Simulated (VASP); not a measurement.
A run of VASP 6.6.1 is set up as follows.

POSCAR

```
As
1.0
    3.5185784140      0.0000000000      0.0000000000
   -1.7592892070      3.0471782917      0.0000000000
    0.0000000000      0.0000000000     17.3956058758
As
2
Direct
    0.3333333333      0.6666666667      0.4598862527
    0.6666666667      0.3333333333      0.5401137473
```

File INCAR.step1:

```
SYSTEM = As
ALGO     = Normal         ! electronic algorithm
DIPOL    = 0.5 0.5 0.500
EDIFF    = 1E-5           ! SCF threshold, eV
ENCUT    = 440            ! plane-wave cutoff, eV
GGA      = PE             ! functional
GGA_COMPAT= .False.      
IDIPOL   = 3            
ISMEAR   = 0              ! smearing method
LASPH    = .True.         ! aspherical terms in the spheres
LCHARG   = .False.        ! write CHGCAR
LDIPOL   = .True.       
LREAL    = .False.        ! projectors in reciprocal space
LWAVE    = .True.         ! write WAVECAR
NBANDS   = 12             ! bands
NELM     = 120            ! most SCF steps
NELMDL   = -8           
PREC     = Accurate       ! precision mode
SIGMA    = 0.03           ! smearing width, eV
```

INCAR.step2

```
SYSTEM = As
ALGO     = Normal         ! electronic algorithm
DIPOL    = 0.5 0.5 0.500
EDIFF    = 1E-6           ! SCF threshold, eV
ENCUT    = 440            ! plane-wave cutoff, eV
GGA_COMPAT= .False.      
IDIPOL   = 3            
ISIF     = 2              ! what is computed and relaxed
ISMEAR   = 0              ! smearing method
ISTART   = 1            
LASPH    = .True.         ! aspherical terms in the spheres
LCHARG   = .False.        ! write CHGCAR
LDIPOL   = .True.       
LMIXTAU  = .True.       
LREAL    = .False.        ! projectors in reciprocal space
LWAVE    = .False.        ! write WAVECAR
METAGGA  = R2SCAN         ! meta-GGA
NBANDS   = 12             ! bands
NELM     = 120            ! most SCF steps
PREC     = Accurate       ! precision mode
SIGMA    = 0.03           ! smearing width, eV
```

File KPOINTS:

```
k-points
0
Gamma
  12 12 1
  0 0 0
```

Potentials or basis: VASP PAW PBE potentials, release 64 (As).

The run is started by

```bash
$ cat potpaw_PBE.64/As/POTCAR > POTCAR
$ cp INCAR.step1 INCAR
$ mpirun -np 1 vasp_std > vasp.out
$ cp INCAR.step2 INCAR
$ mpirun -np 1 vasp_std > vasp.out
```

Question: Estimate the band gap on the k mesh.

Answer: 1.77 eV (least direct gap 2.61 eV).

Question: Predict the largest force.

Answer: 0.108 eV/Å.

Forces in eV/Å, atoms in the order of the input:
```
As   0.000  0.000  0.108
As   0.000  0.000 -0.108
```

Caveat: the PAW data sets were made with another functional, which shifts forces and pressure a little.

Time and hardware: the r2SCAN single point behind this (2 atoms in its input) needed 3.4 min (wall time) on one MPI rank of Intel Xeon 8481C. The host was shared with other jobs, which can slow a run.
